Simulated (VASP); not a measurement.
# InAsH2 in VASP: further runs

InAsH2 is run at these levels: PBE+D3(BJ); tasks: single point.

All numbers are computed with VASP 6.6.1; they aren't measurements. Logs are shortened: lines on timing, memory, paths and dates and some standing lists are left out, and cuts for length are marked.

### 1 The cell of the first run

The cell holds a slab with vacuum, 4 atoms: a = 4.335 Å, b = 4.335 Å, c = 18.670 Å, α = 90.00°, β = 90.00°, γ = 120.00°.

### 2 Single point, PBE+D3(BJ)

INCAR

```
SYSTEM = InAsH2
ALGO = Normal
DIPOL = 0.5 0.5 0.279
EDIFF = 1E-6
ENCUT = 400
GGA = PE
GGA_COMPAT = .FALSE.
IDIPOL = 3
ISIF = 2
ISMEAR = 0
IVDW = 12
LASPH = .TRUE.
LCHARG = .TRUE.
LDIPOL = .TRUE.
LELF = .TRUE.
LREAL = .FALSE.
LVACPOTAV = .TRUE.
LVHAR = .TRUE.
LWAVE = .FALSE.
NBANDS = 18
NELM = 120
NELMDL = -8
PREC = Accurate
SIGMA = 0.05
```

KPOINTS

```
k-points
0
G
  6 6 1
  0 0 0
```

POSCAR

```
InAsH2
1.0
    4.3353547912      0.0000000000      0.0000000000
   -2.1676773956      3.7545273836      0.0000000000
    0.0000000000      0.0000000000     18.6695326066
In As H
1 1 2
Direct
    0.3333333333      0.6666666667      0.2501151317
    0.6666666667      0.3333333333      0.2142528195
   -0.1332070910      0.0000000000      0.3256392506
    0.1332070910      0.0000000000      0.3256392506
```

Potentials or basis: VASP PAW PBE potentials, release 64 (In_d, As, H).

Started as:

```console
> cat potpaw_PBE.64/In_d/POTCAR potpaw_PBE.64/As/POTCAR potpaw_PBE.64/H/POTCAR > POTCAR
> mpirun -np 1 vasp_std > vasp.out
```

OUTCAR:

```text
SYSTEM = InAsH2
   EDIFF = 1E-6
   ENCUT = 400
   GGA = PE
   ISIF = 2
   ISMEAR = 0
   IVDW = 12
   LASPH = .TRUE.
   LREAL = .FALSE.
   NELM = 120
   NELMDL = -8
   PREC = Accurate
 IVDW          = 12

 ion  position               nearest neighbor table
   1  0.333  0.667  0.250-   2 2.59   2 2.59   2 2.59
   2  0.667  0.333  0.214-   1 2.59   1 2.59   1 2.59
   3  0.867  0.000  0.326-
   4  0.133  0.000  0.326-

  LATTYP: Found a hexagonal cell.
 ALAT       =     4.3353547912
 C/A-ratio  =     4.3063448105

  Lattice vectors:

 A1 = (   4.3353547912,   0.0000000000,   0.0000000000)
 A2 = (  -2.1676773956,   3.7545273836,   0.0000000000)
 A3 = (   0.0000000000,   0.0000000000,  18.6695326066)

Analysis of symmetry for initial positions (statically):
=====================================================================
 Subroutine PRICEL returns:
 Original cell was already a primitive cell.

 Routine SETGRP: Setting up the symmetry group for a
 hexagonal supercell.

 Subroutine GETGRP returns: Found  2 space group operations
 (whereof  2 operations were pure point group operations)
 out of a pool of 24 trial point group operations.

The static configuration has the point symmetry C_1h.

Analysis of symmetry for dynamics (positions and initial velocities):
=====================================================================
 Subroutine PRICEL returns:
 Original cell was already a primitive cell.

 Routine SETGRP: Setting up the symmetry group for a
 hexagonal supercell.

 Subroutine GETGRP returns: Found  2 space group operations
 (whereof  2 operations were pure point group operations)
 out of a pool of 24 trial point group operations.

The dynamic configuration has the point symmetry C_1h.

 Subroutine INISYM returns: Found  2 space group operations
 (whereof  2 operations are pure point group operations),
 and found     1 'primitive' translations

----------------------------------------------------------------------------------------

                                     Primitive cell

  volume of cell :     303.8879

  direct lattice vectors                    reciprocal lattice vectors
     4.335354791  0.000000000  0.000000000     0.230661629  0.133172554  0.000000000
    -2.167677396  3.754527384  0.000000000     0.000000000  0.266345108  0.000000000
     0.000000000  0.000000000 18.669532607     0.000000000  0.000000000  0.053563205

  length of vectors
     4.335354791  4.335354791 18.669532607     0.266345108  0.266345108  0.053563205

  position of ions in fractional coordinates (direct lattice)
     0.333333333  0.666666667  0.250115132
     0.666666667  0.333333333  0.214252819
     0.866792909  0.000000000  0.325639251
     0.133207091  0.000000000  0.325639251

  ion indices of the primitive-cell ions
   primitive index   ion index
                 1           1
                 2           2
                 3           3
                 4           4

----------------------------------------------------------------------------------------

 KPOINTS: k-points

Automatic generation of k-mesh.
 Grid dimensions read from file:
 generate k-points for:    6    6    1

 Generating k-lattice:

  Cartesian coordinates                     Fractional coordinates (reciprocal lattice)
     0.038443605  0.022195426  0.000000000     0.166666667  0.000000000  0.000000000
     0.000000000  0.044390851  0.000000000     0.000000000  0.166666667  0.000000000
     0.000000000  0.000000000  0.053563205     0.000000000  0.000000000  1.000000000

  Length of vectors
     0.044390851  0.044390851  0.053563205

  Shift w.r.t. Gamma in fractional coordinates (k-lattice)
     0.000000000  0.000000000  0.000000000

 Subroutine IBZKPT returns following result:
 ===========================================

 Found     13 irreducible k-points:

 Following reciprocal coordinates:
            Coordinates               Weight
  0.000000  0.000000  0.000000      1.000000
  0.166667  0.000000  0.000000      4.000000
  0.000000  0.166667  0.000000      2.000000
[... 51 lines left out ...]

 k-point     7 :       0.0000    0.5000    0.0000
  band No.  band energies     occupation
      1     -17.5452      2.00000
      2     -17.4246      2.00000
      3     -17.4090      2.00000
      4     -17.3474      2.00000
      5     -17.2961      2.00000
      6     -12.8373      2.00000
[... 10 lines left out ...]
     17       4.1986      0.00000
     18       4.5290      0.00000

 k-point     8 :       0.1667    0.1667    0.0000
  band No.  band energies     occupation
      1     -17.5264      2.00000
      2     -17.4343      2.00000
      3     -17.4132      2.00000
      4     -17.3417      2.00000
      5     -17.3143      2.00000
      6     -13.3797      2.00000
[... 10 lines left out ...]
     17       3.0210      0.00000
     18       3.9939      0.00000

 k-point     9 :      -0.3333    0.1667    0.0000
  band No.  band energies     occupation
      1     -17.5288      2.00000
      2     -17.4367      2.00000
      3     -17.4101      2.00000
      4     -17.3434      2.00000
      5     -17.3113      2.00000
      6     -13.3835      2.00000
[... 10 lines left out ...]
     17       3.1627      0.00000
     18       4.1600      0.00000

 k-point    10 :       0.3333    0.1667    0.0000
  band No.  band energies     occupation
      1     -17.5386      2.00000
      2     -17.4267      2.00000
      3     -17.4129      2.00000
      4     -17.3455      2.00000
      5     -17.3010      2.00000
      6     -12.8600      2.00000
[... 10 lines left out ...]
     17       3.9933      0.00000
     18       4.7010      0.00000

 k-point    11 :      -0.1667    0.5000    0.0000
  band No.  band energies     occupation
      1     -17.5353      2.00000
      2     -17.4271      2.00000
      3     -17.4140      2.00000
      4     -17.3451      2.00000
      5     -17.3027      2.00000
      6     -12.8546      2.00000
[... 10 lines left out ...]
     17       3.9547      0.00000
     18       4.3178      0.00000

 k-point    12 :       0.5000    0.3333    0.0000
  band No.  band energies     occupation
      1     -17.5395      2.00000
      2     -17.4280      2.00000
      3     -17.4114      2.00000
      4     -17.3462      2.00000
      5     -17.2999      2.00000
      6     -12.8632      2.00000
[... 10 lines left out ...]
     17       3.9670      0.00000
     18       4.3848      0.00000

 k-point    13 :       0.3333    0.3333    0.0000
  band No.  band energies     occupation
      1     -17.5321      2.00000
      2     -17.4244      2.00000
      3     -17.4192      2.00000
      4     -17.3440      2.00000
      5     -17.3044      2.00000
      6     -12.6440      2.00000
[... 10 lines left out ...]
     17       4.0966      0.00000
     18       4.9680      0.00000

------------------------ aborting loop because EDIFF is reached ----------------------------------------

 Edisp (eV)   -0.44715

 E8    (eV) :    -0.1919

  FORCE on cell =-STRESS in cart. coord.  units (eV):
  Direction    XX          YY          ZZ          XY          YZ          ZX
  --------------------------------------------------------------------------------------
  -------------------------------------------------------------------------------------
  Total      -4.05184     0.76803     0.50575     0.00000     0.30397     0.00000
  in kB     -21.36235     4.04926     2.66644     0.00000     1.60260     0.00000
  external pressure =       -4.88 kB  Pullay stress =        0.00 kB

 VOLUME and BASIS-vectors are now :
 -----------------------------------------------------------------------------
  energy-cutoff  :      400.00
  volume of cell :      303.89
      direct lattice vectors                 reciprocal lattice vectors
     4.335354791  0.000000000  0.000000000     0.230661629  0.133172554  0.000000000
    -2.167677396  3.754527384  0.000000000     0.000000000  0.266345108  0.000000000
     0.000000000  0.000000000 18.669532607     0.000000000  0.000000000  0.053563205

 POSITION                                       TOTAL-FORCE (eV/Angst)
 -----------------------------------------------------------------------------------
     -0.00000      2.50302      4.66953         0.000000      0.023818     -0.045030
      2.16768      1.25151      4.00000        -0.000000     -0.162382     -0.264956
      3.75785      0.00000      6.07953         3.598711      0.069282      0.154993
      0.57750      0.00000      6.07953        -3.598711      0.069282      0.154993
 -----------------------------------------------------------------------------------
    total drift:                               -0.000000     -0.000000      0.000129

  FREE ENERGIE OF THE ION-ELECTRON SYSTEM (eV)
  ---------------------------------------------------
  free  energy   TOTEN  =       -12.6368138394 eV

  energy  without entropy=      -12.6368138394  energy(sigma->0) =      -12.63681384

 vacuum level on the upper side and lower side of the slab         1.619         2.066
```

It took 1.7 min on 1 thread of Intel Xeon 8481C, shared host; peak memory 0.34 GiB.

Results:

* Free energy: -12.6368 eV
* Largest force: 3.603 eV/Å
* Band gap on the k mesh: 0.93 eV
* Dispersion energy per atom: -0.112 eV

Forces on the atoms (eV/Å):
```
In   0.000  0.024 -0.045
As   0.000 -0.162 -0.265
H    3.599  0.069  0.155
H   -3.599  0.069  0.155
```

Levels at points of the mesh, in eV from the valence-band top:
| k point | band 8 | band 9 | band 10 | band 11 | band 12 | band 13 |
| --- | --- | --- | --- | --- | --- | --- |
| (0.00, 0.00, 0.00) | -0.41 | -0.01 | 0.00 | 0.93 | 3.00 | 4.32 |
| (0.50, 0.00, 0.00) | -3.65 | -1.41 | -0.78 | 1.40 | 3.34 | 4.89 |
| (0.00, 0.50, 0.00) | -3.47 | -1.47 | -0.45 | 1.68 | 3.72 | 3.83 |

Caveat: spin-orbit coupling is left out, which moves the levels of the heavy elements.

### 3 Single point, PBE+D3(BJ)

INCAR

```
SYSTEM = InAsH2
  PREC = Accurate
  ENCUT = 400
  EDIFF = 1E-6
  ISMEAR = 0
  SIGMA = 0.05
  LREAL = .False.
  LASPH = .True.
  NELM = 120
  ALGO = Normal
  ISIF = 2
  LWAVE = .False.
  LCHARG = .True.
  LDIPOL = .True.
  IDIPOL = 3
  DIPOL = 0.5 0.5 0.279
  GGA = PE
  IVDW = 12
  LELF = .True.
  LVHAR = .True.
  LVACPOTAV = .True.
  NBANDS = 18
  GGA_COMPAT = .False.
  NELMDL = -8
```

KPOINTS

```
Automatic mesh
0
Gamma
  6 6 1
  0 0 0
```

Changes to POSCAR since step 2:

```diff
@@ -10,3 +10,3 @@
     0.6666666667      0.3333333333      0.2142528195
-   -0.1332070910      0.0000000000      0.3256392506
-    0.1332070910      0.0000000000      0.3256392506
+   -0.2922482844      0.0000000000      0.3256392506
+    0.2922482844      0.0000000000      0.3256392506
```

Potentials or basis: VASP PAW PBE potentials, release 64 (In_d, As, H).

Started as:

```console
> cat potpaw_PBE.64/In_d/POTCAR potpaw_PBE.64/As/POTCAR potpaw_PBE.64/H/POTCAR > POTCAR
> mpirun -np 1 vasp_std > vasp.out
```

Wall time 70 s (1 thread of Intel Xeon (Emerald Rapids), shared host); peak memory 0.33 GiB.

Results (log left out):

| Quantity | Value |
| --- | --- |
| Free energy | -10.5165 eV |
| Largest force | 1.070 eV/Å |
| Band gap on the k mesh | zero (bands 10 and 11 overlap by 0.01 eV) |
| Dispersion energy per atom | -0.098 eV |

Forces on the atoms (eV/Å):
```
In   0.000  0.089  1.066
As   0.000  0.531 -0.896
H   -0.049 -0.310 -0.085
H    0.049 -0.310 -0.085
```

Levels at points of the mesh, in eV from the Fermi level:
| k point | band 8 | band 9 | band 10 | band 11 | band 12 | band 13 |
| --- | --- | --- | --- | --- | --- | --- |
| (0.00, 0.00, 0.00) | -1.11 | -0.92 | -0.16 | 0.39 | 0.53 | 3.90 |
| (0.50, 0.00, 0.00) | -3.82 | -2.00 | -1.16 | 0.12 | 2.13 | 4.00 |
| (0.00, 0.50, 0.00) | -2.95 | -2.58 | -1.21 | 1.31 | 1.43 | 3.57 |

Caveat: spin-orbit coupling is left out, which moves the levels of the heavy elements.

### 4 Single point, PBE+D3(BJ)

INCAR

```
SYSTEM = InAsH2
  PREC = Accurate
  ENCUT = 400
  EDIFF = 1E-6
  ISMEAR = 0
  SIGMA = 0.05
  LREAL = .FALSE.
  LASPH = .TRUE.
  NELM = 120
  ALGO = Normal
  ISIF = 2
  LWAVE = .FALSE.
  LCHARG = .FALSE.
  LDIPOL = .TRUE.
  IDIPOL = 3
  DIPOL = 0.5 0.5 0.279
  GGA = PE
  IVDW = 12
  NBANDS = 18
  GGA_COMPAT = .FALSE.
  NELMDL = -8
```

KPOINTS

```
Automatic mesh
0
G
  6 6 1
  0 0 0
```

Changes to POSCAR since step 3:

```diff
@@ -10,3 +10,3 @@
     0.6666666667      0.3333333333      0.2142528195
-   -0.2922482844      0.0000000000      0.3256392506
-    0.2922482844      0.0000000000      0.3256392506
+   -0.0749650295      0.0000000000      0.3256392506
+    0.0749650295      0.0000000000      0.3256392506
```

Started as:

```console
> cat potpaw_PBE.64/In_d/POTCAR potpaw_PBE.64/As/POTCAR potpaw_PBE.64/H/POTCAR > POTCAR
> mpirun -np 1 vasp_std > vasp.out
```

Run time: 1.8 min. Hardware: 1 thread of Intel Xeon (Emerald Rapids), shared host; peak memory 0.34 GiB.

Results (log left out):

```
Free energy                : -13.4429 eV
Largest force              : 4.958 eV/Å
Band gap on the k mesh     : 0.89 eV
Dispersion energy per atom : -0.096 eV
```

Forces in eV/Å, atoms in the order of the input:
```
In   0.000 -0.054 -0.391
As   0.000 -0.043 -0.192
H   -4.949  0.049  0.292
H    4.949  0.049  0.292
```

Levels at points of the mesh, in eV from the valence-band top:
```tsv
k point	band 6	band 7	band 8	band 9	band 10	band 11	band 12	band 13	band 14	band 15
(0.00, 0.00, 0.00)	-10.52	-6.98	-1.27	0.00	0.00	0.89	3.54	4.40	4.72	4.74
(0.50, 0.00, 0.00)	-9.35	-7.04	-4.69	-1.31	-0.60	1.54	3.36	5.56	6.41	6.63
(0.00, 0.50, 0.00)	-9.35	-7.09	-4.63	-1.33	-0.51	1.60	3.42	5.80	5.99	6.38
```

Caveat: spin-orbit coupling is left out, which moves the levels of the heavy elements.

### 5 Single point, PBE+D3(BJ)

INCAR

```
SYSTEM = InAsH2
ALGO = Normal
DIPOL = 0.5 0.5 0.262
EDIFF = 1E-6
ENCUT = 400
GGA = PE
GGA_COMPAT = .FALSE.
IDIPOL = 3
ISIF = 2
ISMEAR = 0
IVDW = 12
LASPH = .TRUE.
LCHARG = .FALSE.
LDIPOL = .TRUE.
LREAL = .FALSE.
LWAVE = .FALSE.
NBANDS = 18
NELM = 120
NELMDL = -8
PREC = Accurate
SIGMA = 0.05
```

KPOINTS

```
k-points
0
G
  6 6 1
  0 0 0
```

Changes to POSCAR since step 4:

```diff
@@ -10,3 +10,3 @@
     0.6666666667      0.3333333333      0.2142528195
-   -0.0749650295      0.0000000000      0.3256392506
-    0.0749650295      0.0000000000      0.3256392506
+   -0.2473845975      0.0000000000      0.2913587995
+    0.2473845975      0.0000000000      0.2913587995
```

Started as:

```console
> cat potpaw_PBE.64/In_d/POTCAR potpaw_PBE.64/As/POTCAR potpaw_PBE.64/H/POTCAR > POTCAR
> mpirun -np 1 vasp_std > vasp.out
```

Wall time 66 s (1 thread of Intel Xeon 8481C, shared host); peak memory 0.34 GiB.

It converged, with:

* Free energy: -10.8426 eV
* Largest force: 0.950 eV/Å
* Band gap on the k mesh: zero (bands 10 and 11 overlap by 0.87 eV)
* Dispersion energy per atom: -0.098 eV

Forces on the atoms (eV/Å):
```
In   0.000 -0.534 -0.028
As   0.000 -0.408 -0.370
H    0.801  0.471  0.199
H   -0.801  0.471  0.199
```

Levels at points of the mesh, in eV from the Fermi level:
| k point | band 8 | band 9 | band 10 | band 11 | band 12 | band 13 |
| --- | --- | --- | --- | --- | --- | --- |
| (0.00, 0.00, 0.00) | -1.61 | -1.44 | -0.86 | -0.58 | 1.47 | 3.23 |
| (0.50, 0.00, 0.00) | -4.28 | -2.60 | -1.53 | 0.01 | 3.30 | 4.26 |
| (0.00, 0.50, 0.00) | -3.86 | -2.74 | -1.02 | 0.77 | 1.81 | 4.15 |

Caveat: spin-orbit coupling is left out, which moves the levels of the heavy elements.

### 6 Single point, PBE+D3(BJ)

INCAR

```
SYSTEM = InAsH2
PREC = Accurate
ENCUT = 400
EDIFF = 1E-6
ISMEAR = 0
SIGMA = 0.05
LREAL = .False.
LASPH = .True.
NELM = 120
ALGO = Normal
ISIF = 2
LWAVE = .False.
LCHARG = .True.
LDIPOL = .True.
IDIPOL = 3
DIPOL = 0.5 0.5 0.296
GGA = PE
IVDW = 12
LELF = .True.
LVHAR = .True.
LVACPOTAV = .True.
NBANDS = 18
GGA_COMPAT = .False.
NELMDL = -8
```

KPOINTS

```
Automatic mesh
0
Gamma
  6 6 1
  0 0 0
```

Changes to POSCAR since step 5:

```diff
@@ -10,3 +10,3 @@
     0.6666666667      0.3333333333      0.2142528195
-   -0.2473845975      0.0000000000      0.2913587995
-    0.2473845975      0.0000000000      0.2913587995
+   -0.1332070910      0.0000000000      0.3599197017
+    0.1332070910      0.0000000000      0.3599197017
```

Potentials or basis: VASP PAW PBE potentials, release 64 (In_d, As, H).

Started as:

```console
> cat potpaw_PBE.64/In_d/POTCAR potpaw_PBE.64/As/POTCAR potpaw_PBE.64/H/POTCAR > POTCAR
> mpirun -np 1 vasp_std > vasp.out
```

Run time: 2.3 min. Hardware: 1 thread of Intel Xeon 8481C, shared host; peak memory 0.33 GiB.

Results (log left out):

```
Free energy                : -12.7247 eV
Largest force              : 4.171 eV/Å
Band gap on the k mesh     : 0.87 eV
Dispersion energy per atom : -0.104 eV
```

Forces in eV/Å, atoms in the order of the input:
```
In   0.000  0.021  0.050
As   0.000 -0.086 -0.070
H    4.171  0.032  0.010
H   -4.171  0.032  0.010
```

Levels at points of the mesh, in eV from the valence-band top:
```tsv
k point	band 6	band 7	band 8	band 9	band 10	band 11	band 12	band 13	band 14	band 15
(0.00, 0.00, 0.00)	-10.42	-4.88	-1.36	0.00	0.00	0.87	3.82	4.63	4.70	4.92
(0.50, 0.00, 0.00)	-9.33	-5.20	-3.90	-1.27	-0.70	1.38	2.78	3.93	6.64	6.89
(0.00, 0.50, 0.00)	-9.33	-5.30	-3.92	-1.29	-0.49	1.70	3.12	3.88	5.54	6.87
```

Caveat: spin-orbit coupling is left out, which moves the levels of the heavy elements.

### 7 Single point, PBE+D3(BJ)

INCAR

```
PREC = Accurate
ENCUT = 400
EDIFF = 1E-6
ISMEAR = 0
SIGMA = 0.05
LREAL = F
LASPH = T
NELM = 120
ALGO = Normal
ISIF = 2
LWAVE = F
LCHARG = F
LDIPOL = T
IDIPOL = 3
DIPOL = 0.5 0.5 0.279
GGA = PE
IVDW = 12
NBANDS = 18
GGA_COMPAT = F
NELMDL = -8
```

KPOINTS

```
regular mesh
0
Gamma
  6 6 1
```

Changes to POSCAR since step 6:

```diff
@@ -10,3 +10,3 @@
     0.6666666667      0.3333333333      0.2142528195
-   -0.1332070910      0.0000000000      0.3599197017
-    0.1332070910      0.0000000000      0.3599197017
+   -0.2473845975      0.0000000000      0.3256392506
+    0.2473845975      0.0000000000      0.3256392506
```

Started as:

```console
> cat potpaw_PBE.64/In_d/POTCAR potpaw_PBE.64/As/POTCAR potpaw_PBE.64/H/POTCAR > POTCAR
> mpirun -np 1 vasp_std > vasp.out
```

Wall time 66 s (1 thread of Intel Xeon 8481C, shared host); peak memory 0.33 GiB.

It converged, with:

```yaml
Free_energy: -10.6529 eV
Largest_force: 1.139 eV/Å
Band_gap_on_the_k_mesh: zero (bands 10 and 11 overlap by 0.03 eV)
Dispersion_energy_per_atom: -0.104 eV
```

Forces in eV/Å, atoms in the order of the input:
```
In   0.000  0.318  1.093
As   0.000  0.016 -0.469
H    0.689 -0.167 -0.312
H   -0.689 -0.167 -0.312
```

Levels at points of the mesh, in eV from the Fermi level:
```csv
k point,band 8,band 9,band 10,band 11,band 12,band 13
"(0.00, 0.00, 0.00)",-0.85,-0.75,-0.04,0.59,0.73,4.18
"(0.50, 0.00, 0.00)",-3.09,-1.92,-1.32,0.36,2.42,4.16
"(0.00, 0.50, 0.00)",-2.54,-2.39,-0.99,1.38,1.58,3.73
```

Caveat: spin-orbit coupling is left out, which moves the levels of the heavy elements.

### 8 The runs side by side

| cell | gap on the mesh (eV) | largest force (eV/Å) |
| --- | --- | --- |
| as given, atomic positions A | 0.93 | 3.60 |
| as given, atomic positions B | none | 1.07 |
| as given, atomic positions C | 0.89 | 4.96 |
| as given, atomic positions D | none | 0.95 |
| as given, atomic positions E | 0.87 | 4.17 |
| as given, atomic positions F | none | 1.14 |

Alike in all rows: task single point; level PBE+D3(BJ); potentials or basis VASP PAW PBE potentials, release 64 (In_d, As, H); no spin polarisation; k mesh 6 × 6 × 1; cutoff (eV) 400; smearing gaussian 0.05 eV.

Caveats: spin-orbit coupling is left out, which moves the levels of the heavy elements.

Total energies depend on the potentials used, so only differences within one code and one set of settings carry meaning.
